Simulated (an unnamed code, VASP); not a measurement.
## One calculation of Ti16Si32H, two programs

```xyz
49
Lattice="4.8081 8.2722 0.0000 4.8081 -8.2722 0.0000 -4.8081 0.0000 -8.5560" Properties=species:S:1:pos:R:3 pbc="T T T"
Ti    2.4093   -0.0107    0.0118
Ti    1.2063    2.0689   -2.1364
Ti    0.0160   -0.0173   -4.2713
Ti   -1.1945    2.0732   -6.4191
Ti    4.8053   -4.1347    0.0166
Ti    3.6343   -2.0727   -2.1646
Ti    2.4067   -4.1377   -4.2623
Ti    1.2170   -2.0713   -6.4299
Ti    4.7967    4.1315    0.0285
Ti    3.6264    6.1889   -2.1528
Ti    2.4138    4.1413   -4.2723
Ti    1.2150    6.2057   -6.4428
Ti    7.2087   -0.0149    0.0064
Ti    6.0176    2.0531   -2.1427
Ti    4.8076   -0.0118   -4.2808
Ti    3.6162    2.0758   -6.4249
Si    2.3949    2.6946    0.0141
Si    2.4075   -2.7193   -0.0208
Si    1.1007   -3.5917   -2.1305
Si    1.1963   -0.6119   -2.1194
Si    0.0080    2.6971   -4.2739
Si   -0.0122   -2.7071   -4.2990
Si   -1.2099   -3.5102   -6.4285
Si   -1.1852   -0.6265   -6.4165
Si    4.7959   -1.4355    0.0220
Si    4.8228   -6.8359    0.0097
Si    3.6107   -7.6429   -2.1396
Si    3.6372   -4.8030   -2.1328
Si    2.4401   -1.2711   -4.3405
Si    2.4183   -6.8487   -4.2710
Si    1.2162   -7.6265   -6.4198
Si    1.2137   -4.7796   -6.4155
Si    4.8040    6.8257   -0.0067
Si    4.8172    1.4314    0.0089
Si    3.6185    0.6408   -2.1365
Si    3.5842    3.4630   -2.1286
Si    2.4128    6.8466   -4.2797
Si    2.4174    1.4528   -4.2653
Si    1.2096    0.6373   -6.4221
Si    1.2219    3.4972   -6.4188
Si    7.2099    2.6912    0.0073
Si    7.2256   -2.7104   -0.0014
Si    6.0134   -3.5017   -2.1331
Si    6.0289   -0.6427   -2.1584
Si    4.8114    2.6942   -4.2715
Si    4.8502   -2.7165   -4.2952
Si    3.5942   -3.4964   -6.4145
Si    3.6557   -0.6229   -6.4590
H     2.2812   -2.6289   -3.1999
```

Alike in both runs: task single point; functional PBE; k mesh 2 × 2 × 2; occupations methfessel-paxton of order 1, width 0.1 eV; no spin polarisation.

|  | VASP | unnamed code |
| --- | --- | --- |
| version | VASP 6.6.1 | unnamed code |
| potentials or method | VASP PAW PBE potentials, release 64 (Ti_sv, Si, H) | plane-wave PAW DFT |
| plane-wave cutoff (eV) | 520 | 420 |
| valence electrons in the cell | 321 | 321 |

|  | VASP | unnamed code | unnamed code less VASP |
| --- | --- | --- | --- |
| rms of the force components (eV/Å) | 0.233 | 0.233 | +0.0003 |

The k mesh is coarse, so the values compare programs but aren't converged.

Cost of the runs:

- unnamed code: 5.7 s of wall time on 8 threads of an Intel Xeon 6975P-C (Granite Rapids), started by `dft run input.yaml --threads 8 --pin off --max-ram 19783MiB --backend cpu --events-out ev --progress --plain --runs-dir out`.

Each run was timed once on a shared host, so it is rough. A time includes anything else that the run computed. The unnamed code was a development build.
